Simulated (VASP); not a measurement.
# In7Ga16N25 (a cell with a defect) in VASP: single point with PBE

Aim: the single point of In7Ga16N25 (a cell with a defect) with PBE.

Everything below comes from runs of VASP 6.6.1. Logs are shortened: lines on timing, memory, paths and dates and some standing lists are left out, and cuts for length are marked.

## Step 1: The cell of the first run

The cell holds a defect, 48 atoms: a = 7.909 Å, b = 7.909 Å, c = 10.021 Å, α = 90.00°, β = 90.00°, γ = 93.92°.

## Step 2: Single point, PBE

INCAR

```
PREC = Accurate
ENCUT = 520
EDIFF = 1E-6
ISMEAR = 0
SIGMA = 0.01
LREAL = Auto
LASPH = T
NELM = 100
ALGO = Normal
ISIF = 2
LWAVE = F
LCHARG = T
GGA = PE
LVHAR = T
NBANDS = 242
KPAR = 2
```

KPOINTS

```
Automatic mesh
0
Gamma
  2 2 2
  0.5 0.5 0.5
```

POSCAR

```
In7Ga16N25
1.0
    0.0000000000      5.7803992567      5.3980599936
    0.0000000000     -5.7803992567      5.3980599936
   10.0209661831      0.0000000000      0.0000000000
N In Ga
25 7 16
Direct
    0.6379132108      0.4586907353      0.5000000000
    0.2554217116      0.1010708193      0.1785012850
    0.7535573114      0.6026318867      0.1806387368
    0.0086054635      0.3480582575      0.6781213561
    0.5031844193      0.8517106698      0.6834504982
    0.2554217116      0.1010708193      0.8214987150
    0.7535573114      0.6026318867      0.8193612632
    0.0086054635      0.3480582575      0.3218786439
    0.5031844193      0.8517106698      0.3165495018
    0.3503820219      0.5061071584      0.8199374772
    0.8541947839      0.0060554454      0.8216801010
    0.0984590678      0.7566966082      0.3174021900
    0.6053682002      0.2453578755      0.3079974009
    0.3503820219      0.5061071584      0.1800625228
    0.8541947839      0.0060554454      0.1783198990
    0.0984590678      0.7566966082      0.6825978100
    0.6053682002      0.2453578755      0.6920025991
    0.2922444503      0.0948169427      0.5000000000
    0.7511493569      0.5587095153      0.5000000000
    0.0410164484      0.3512412637      0.0000000000
    0.5439197630      0.8506738496      0.0000000000
    0.3363078251      0.5578975630      0.5000000000
    0.8506925859      0.0380354683      0.5000000000
    0.1009909099      0.7900560742      0.0000000000
    0.5999522784      0.3003551700      0.0000000000
    0.0826102135      0.9047258213      0.5000000000
    0.3334229748      0.6563135772      0.0000000000
    0.8263833620      0.1594238741      0.0000000000
    0.1757464801      0.3361529045      0.5000000000
    0.6349763290      0.8600213243      0.5000000000
    0.9046000708      0.5815360276      0.0000000000
    0.4120515220      0.0850536431      0.0000000000
    0.5748983910      0.4108433560      0.1752706385
    0.0767352181      0.9162853782      0.1674813998
    0.3281531418      0.6617186349      0.6688163379
    0.8239007136      0.1648429150      0.6708668418
    0.5748983910      0.4108433560      0.8247293615
    0.0767352181      0.9162853782      0.8325186002
    0.3281531418      0.6617186349      0.3311836621
    0.8239007136      0.1648429150      0.3291331582
    0.1661406580      0.3250352482      0.8316368499
    0.6656638460      0.8314045777      0.8299296686
    0.9330367985      0.5703011316      0.3032436288
    0.4163113629      0.0860301605      0.3282872439
    0.1661406580      0.3250352482      0.1683631501
    0.6656638460      0.8314045777      0.1700703314
    0.9330367985      0.5703011316      0.6967563712
    0.4163113629      0.0860301605      0.6717127561
```

Potentials or basis: VASP PAW PBE potentials, release 64 (N, In_d, Ga_d).

Launch:

```
$ cat potpaw_PBE.64/N/POTCAR potpaw_PBE.64/In_d/POTCAR potpaw_PBE.64/Ga_d/POTCAR > POTCAR
$ mpirun -np 2 vasp_std > vasp.out
```

OUTCAR:

```text
PREC = Accurate
   ENCUT = 520
   EDIFF = 1E-6
   ISMEAR = 0
   LREAL = Auto
   LASPH = T
   NELM = 100
   ISIF = 2
   GGA = PE

 ion  position               nearest neighbor table
   1  0.638  0.459  0.500-  19 1.15
   2  0.255  0.101  0.179-  45 1.95  34 1.97  44 1.98  32 2.18
   3  0.754  0.603  0.181-  43 1.91  46 1.98  33 2.00  31 2.18
   4  0.009  0.348  0.678-  47 1.90  36 1.99  41 2.00  29 2.23
   5  0.503  0.852  0.683-  42 1.96  35 1.98  48 2.02  30 2.11
   6  0.255  0.101  0.821-  41 1.95  38 1.97  48 1.98  32 2.18
   7  0.754  0.603  0.819-  47 1.91  42 1.98  37 2.00  31 2.18
   8  0.009  0.348  0.322-  43 1.90  40 1.99  45 2.00  29 2.23
   9  0.503  0.852  0.317-  46 1.96  39 1.98  44 2.02  30 2.11
  10  0.350  0.506  0.820-  35 1.97  41 1.98  37 1.98  27 2.17
  11  0.854  0.006  0.822-  38 1.95  42 1.96  36 1.99  28 2.18
  12  0.098  0.757  0.317-  43 1.91  34 1.98  39 2.02  26 2.18
  13  0.605  0.245  0.308-  33 1.89  40 1.89  44 1.90
  14  0.350  0.506  0.180-  39 1.97  45 1.98  33 1.98  27 2.17
  15  0.854  0.006  0.178-  34 1.95  46 1.96  40 1.99  28 2.18
  16  0.098  0.757  0.683-  47 1.91  38 1.98  35 2.02  26 2.18
  17  0.605  0.245  0.692-  37 1.89  36 1.89  48 1.90
  18  0.292  0.095  0.500-  44 1.98  48 1.98  26 2.16  29 2.18
  19  0.751  0.559  0.500-   1 1.15  30 2.61
  20  0.041  0.351  0.000-  41 1.97  45 1.97  31 2.18  28 2.20
  21  0.544  0.851  0.000-  42 1.97  46 1.97  27 2.19  32 2.19
  22  0.336  0.558  0.500-  35 1.88  39 1.88  29 2.09
  23  0.851  0.038  0.500-  36 2.00  40 2.00  30 2.14  26 2.18
  24  0.101  0.790  0.000-  34 1.97  38 1.97  27 2.18  31 2.19
  25  0.600  0.300  0.000-  33 1.98  37 1.98  28 2.17  32 2.18
  26  0.083  0.905  0.500-  18 2.16  23 2.18  12 2.18  16 2.18  35 3.29  39 3.29  38 3.33  34 3.33
                            44 3.39  48 3.39  29 3.44  47 3.44  43 3.44  36 3.45  40 3.45  30 3.53
  27  0.333  0.656  0.000-  10 2.17  14 2.17  24 2.18  21 2.19  41 3.31  45 3.31  33 3.32  37 3.32
                            35 3.32  39 3.32  42 3.35  46 3.35  31 3.40  32 3.41  38 3.43  34 3.43
  28  0.826  0.159  0.000-  25 2.17  15 2.18  11 2.18  20 2.20  42 3.29  46 3.29  32 3.29  36 3.30
                            40 3.30  38 3.31  34 3.31  31 3.35  45 3.36  41 3.36  33 3.40  37 3.40
  29  0.176  0.336  0.500-  22 2.09  18 2.18   4 2.23   8 2.23  35 3.24  39 3.24  44 3.32  48 3.32
                            45 3.33  41 3.33  47 3.39  43 3.39  26 3.44  36 3.46  40 3.46
  30  0.635  0.860  0.500-   5 2.11   9 2.11  23 2.14  19 2.61  44 3.09  48 3.09  36 3.24  40 3.24
                            39 3.27  35 3.27  46 3.32  42 3.32  26 3.53
  31  0.905  0.582  0.000-  20 2.18   7 2.18   3 2.18  24 2.19  43 3.05  47 3.05  46 3.30  42 3.30
                            34 3.34  38 3.34  37 3.35  33 3.35  28 3.35  27 3.40  41 3.44  45 3.44
  32  0.412  0.085  0.000-  25 2.18   6 2.18   2 2.18  21 2.19  41 3.28  45 3.28  28 3.29  44 3.29
                            48 3.29  33 3.31  37 3.31  34 3.34  38 3.34  46 3.39  42 3.39  27 3.41
  33  0.575  0.411  0.175-  13 1.89  14 1.98  25 1.98   3 2.00  32 3.31  27 3.32  31 3.35  28 3.40
[... 15 lines left out ...]
  41  0.166  0.325  0.832-   6 1.95  20 1.97  10 1.98   4 2.00  32 3.28  27 3.31  29 3.33  28 3.36
                            31 3.44
  42  0.666  0.831  0.830-  11 1.96   5 1.96  21 1.97   7 1.98  28 3.29  31 3.30  30 3.32  27 3.35
                            32 3.39
  43  0.933  0.570  0.303-   8 1.90   3 1.91  12 1.91  31 3.05  29 3.39  26 3.44
  44  0.416  0.086  0.328-  13 1.90   2 1.98  18 1.98   9 2.02  30 3.09  32 3.29  29 3.32  26 3.39

  45  0.166  0.325  0.168-   2 1.95  20 1.97  14 1.98   8 2.00  32 3.28  27 3.31  29 3.33  28 3.36
                            31 3.44
  46  0.666  0.831  0.170-  15 1.96   9 1.96  21 1.97   3 1.98  28 3.29  31 3.30  30 3.32  27 3.35
                            32 3.39
  47  0.933  0.570  0.697-   4 1.90   7 1.91  16 1.91  31 3.05  29 3.39  26 3.44
  48  0.416  0.086  0.672-  17 1.90   6 1.98  18 1.98   5 2.02  30 3.09  32 3.29  29 3.32  26 3.39

  LATTYP: Found a base centered orthorhombic cell.
 ALAT       =    10.7961199872
 B/A-ratio  =     1.0708290133
 C/A-ratio  =     0.9282007050

  Lattice vectors:

 A1 = (   0.0000000000,   5.7803992567,   5.3980599936)
 A2 = (   0.0000000000,  -5.7803992567,   5.3980599936)
 A3 = (  10.0209661831,   0.0000000000,   0.0000000000)

Analysis of symmetry for initial positions (statically):
=====================================================================
 Subroutine PRICEL returns:
 Original cell was already a primitive cell.

 Routine SETGRP: Setting up the symmetry group for a
 base centered orthorhombic supercell.

 Subroutine GETGRP returns: Found  2 space group operations
 (whereof  2 operations were pure point group operations)
 out of a pool of  8 trial point group operations.

The static configuration has the point symmetry C_1h.

Analysis of symmetry for dynamics (positions and initial velocities):
=====================================================================
 Subroutine PRICEL returns:
 Original cell was already a primitive cell.

 Routine SETGRP: Setting up the symmetry group for a
[... 149 lines left out ...]
 ===========================================

 Found      2 irreducible k-points:

 Following reciprocal coordinates:
            Coordinates               Weight
  0.250000  0.250000  0.250000      4.000000
 -0.250000  0.250000  0.250000      4.000000
   k-points           NKPTS =      2   k-points in BZ     NKDIM =      2   number of bands    NBANDS=    242
   number of dos      NEDOS =    301   number of ions     NIONS =     48
   total plane-waves  NPLWV = 288000
   dimension x,y,z NGX =    60 NGY =   60 NGZ =   80
   dimension x,y,z NGXF=   120 NGYF=  120 NGZF=  160
   ions per type =              25   7  16
   NGX,Y,Z   is equivalent  to a cutoff of  12.61, 12.61, 13.27 a.u.
   NGXF,Y,Z  is equivalent  to a cutoff of  25.22, 25.22, 26.54 a.u.
 SYSTEM =  unknown system
   PREC   = accura    normal or accurate (medium, high low for compatibility)
   ISTART =      0    job   : 0-new  1-cont  2-samecut
   ICHARG =      2    charge: 1-file 2-atom 10-const
   ISPIN  =      1    spin polarized calculation?
   LNONCOLLINEAR =      F non collinear calculations
   LSORBIT =      F    spin-orbit coupling
   LASPH  =      T    aspherical Exc in radial PAW
   ENCUT  =  520.0 eV  38.22 Ry    6.18 a.u.  14.71 14.71 18.63*2*pi/ulx,y,z
   NELM   =    100;   NELMIN=  2; NELMDL= -5     # of ELM steps
   EDIFF  = 0.1E-05   stopping-criterion for ELM
   LREAL  =      T    real-space projection
   EDIFFG = 0.1E-04   stopping-criterion for IOM
   NSW    =      0    number of steps for IOM
   IBRION =     -1    ionic relax: 0-MD 1-quasi-New 2-CG
   NFREE  =      0    steps in history (QN), initial steepest desc. (CG)
   ISIF   =      2    stress and relaxation
   ISYM   =      2    0-nonsym 1-usesym 2-fastsym
   POTIM  = 0.5000    time-step for ionic-motion
   TEBEG  =    0.0;   TEEND  =   0.0 temperature during run
   PSTRESS=    0.0 pullay stress
   NELECT =     424.0000    total number of electrons
   NUPDOWN=      -1.0000    fix difference up-down
   EMIN   =  10.00;   EMAX   =-10.00  energy-range for DOS
   EFERMI =   0.00;   METHOD = LEGACY
   ISMEAR =     0;   SIGMA  =   0.01  broadening in eV -4-tet -1-fermi 0-gaus
   EFERMI_NEDOS =   21; number of points for ismear=-14 and -15
   IALGO  =     38    algorithm
   IMIX   =      4    mixing-type and parameters
     AMIX     =   0.40;   BMIX     =  1.00
     AMIX_MAG =   1.60;   BMIX_MAG =  1.00
  volume/ion in A,a.u.               =      13.03        87.92
  Fermi-wavevector in a.u.,A,eV,Ry     =   1.438197  2.717798 28.142438  2.068411
  Thomas-Fermi vector in A             =   2.557191
   LORBIT       =      0    0 simple, 1 ext, 2 COOP (PROOUT), +10 PAW based schemes
   GGA     = PE    functional components
   LHFCALC =     F    Hartree Fock is set to
   AEXX    =    0.0000 exact exchange contribution
   IVDW    =     0    specifies the selected vdW correction
   LEPSILON=     F    determine dielectric tensor
   LRPA    =     F    only Hartree local field effects (RPA)
 non-spin polarized calculation
 Gauss-broadening in eV      SIGMA  =   0.01
  energy-cutoff  :      520.00
  volume of cell :      625.37
 maximum number of plane-waves:     16847
 NGX is ok and might be reduce to    60

 number of electron     423.9999983 magnetization

 Free energy of the ion-electron system (eV)
  ---------------------------------------------------
  ext. energy  EPLUGINS =         0.00000000
  ---------------------------------------------------
  free energy    TOTEN  =      -280.03968816 eV

  energy without entropy =     -280.03968816  energy(sigma->0) =     -280.03968816

 E-fermi :   5.8889     XC(G=0): -11.0760

 val. band max:        5.7523934673   @ k =  -0.2500   0.2500   0.2500
 cond. band min:       7.1062645103   @ k =  -0.2500   0.2500   0.2500
 fundamental gap:      1.3538710430
 Fermi energy:         5.8889462313

 k-point     1 :       0.2500    0.2500    0.2500
  band No.  band energies     occupation
      1     -17.1058      2.00000
      2     -10.1289      2.00000
      3     -10.0624      2.00000
      4      -9.9462      2.00000
      5      -9.9159      2.00000
      6      -9.8993      2.00000
[... 216 lines left out ...]
    223       9.4584      0.00000
    224       9.6290      0.00000

 k-point     2 :      -0.2500    0.2500    0.2500
  band No.  band energies     occupation
      1     -17.1058      2.00000
      2     -10.1408      2.00000
      3     -10.0726      2.00000
      4      -9.9565      2.00000
      5      -9.9161      2.00000
      6      -9.8645      2.00000
[... 216 lines left out ...]
    223       9.6223      0.00000
    224       9.7594      0.00000
 [bands above 224 left out]

------------------------ aborting loop because EDIFF is reached ----------------------------------------

  FORCE on cell =-STRESS in cart. coord.  units (eV):
  Direction    XX          YY          ZZ          XY          YZ          ZX
  --------------------------------------------------------------------------------------
  -------------------------------------------------------------------------------------
  Total        8.2389722      7.0055533      2.8810216      0.0000000     -0.1461235      0.0000000
  in kB       21.1080680     17.9480755      7.3811149      0.0000000     -0.3743653      0.0000000
  external PRESSURE =      15.4790861 kB  Pullay stress =       0.0000000 kB

 VOLUME and BASIS-vectors are now :
 -----------------------------------------------------------------------------
  energy-cutoff  :      520.00
  volume of cell :      625.37
      direct lattice vectors                 reciprocal lattice vectors
     0.000000000  5.780399257  5.398059994     0.000000000  0.086499215  0.092625869
     0.000000000 -5.780399257  5.398059994     0.000000000 -0.086499215  0.092625869
    10.020966183  0.000000000  0.000000000     0.099790777  0.000000000  0.000000000

 POSITION                                       TOTAL-FORCE (eV/Angst)
 -----------------------------------------------------------------------------------
      5.01048      1.03598      5.91953        -0.000000     -0.055886     -0.874342
      1.78876      0.89221      1.92437         0.004653     -0.008477     -0.010793
      1.81017      0.87241      7.32079         0.012175     -0.001067     -0.004990
      6.79543     -1.96217      1.92529         0.002136     -0.007569     -0.005043
      6.84883     -2.01462      7.31380         0.020555      0.003615     -0.014843
      8.23221      0.89221      1.92437        -0.004653     -0.008477     -0.010793
[... 40 lines left out ...]
      6.98217      2.09676      8.11511        -0.002224     -0.004359      0.012249
      6.73121      1.90916      2.71167        -0.003787     -0.006345      0.014260
 -----------------------------------------------------------------------------------
    total drift:                               -0.000001      0.000621      0.058454

  FREE ENERGIE OF THE ION-ELECTRON SYSTEM (eV)
  ---------------------------------------------------
  free  energy   TOTEN  =      -280.0396881641 eV

  energy  without entropy=     -280.0396881641  energy(sigma->0) =     -280.03968816
```

It took 11 min on 2 MPI ranks of AMD EPYC 7R43 (Zen 3), shared host; peak memory 0.69 GiB.

Results:

| Quantity | Value |
| --- | --- |
| Free energy | -280.0397 eV |
| Pressure | 1.5 GPa |
| Largest force | 0.876 eV/Å |
| Band gap on the k mesh | 1.35 eV |

Forces on the atoms (eV/Å):
```
N    0.000 -0.056 -0.874
N    0.005 -0.008 -0.011
N    0.012 -0.001 -0.005
N    0.002 -0.008 -0.005
N    0.021  0.004 -0.015
N   -0.005 -0.008 -0.011
N   -0.012 -0.001 -0.005
N   -0.002 -0.008 -0.005
N   -0.021  0.004 -0.015
N   -0.008  0.000  0.004
N   -0.008  0.013 -0.003
N   -0.007  0.007 -0.014
N   -0.004 -0.005  0.001
N    0.008  0.000  0.004
N    0.008  0.013 -0.003
N    0.007  0.007 -0.014
N    0.004 -0.005  0.001
N    0.000  0.001  0.006
N    0.000  0.055  0.866
N    0.000  0.008  0.005
N    0.000  0.011  0.004
N    0.000 -0.012  0.041
N    0.000  0.008  0.020
N    0.000 -0.010  0.009
N    0.000 -0.018  0.017
In   0.000  0.003  0.006
In   0.000  0.011  0.003
In   0.000 -0.015  0.025
In   0.000  0.008 -0.017
In   0.000  0.009  0.000
In   0.000  0.007 -0.002
In   0.000  0.001 -0.001
Ga   0.015  0.003 -0.009
Ga  -0.002  0.000 -0.003
Ga  -0.011  0.008 -0.009
Ga  -0.002 -0.013 -0.008
Ga  -0.015  0.003 -0.009
Ga   0.002  0.000 -0.003
Ga   0.011  0.008 -0.009
Ga   0.002 -0.013 -0.008
Ga   0.001  0.005 -0.002
Ga  -0.001  0.001 -0.001
Ga   0.002 -0.004  0.012
Ga   0.004 -0.006  0.014
Ga  -0.001  0.005 -0.002
Ga   0.001  0.001 -0.001
Ga  -0.002 -0.004  0.012
Ga  -0.004 -0.006  0.014
```

Caveat: the standard files for N, O and F lose accuracy on very short bonds; spin-orbit coupling is left out, which moves the levels of the heavy elements.
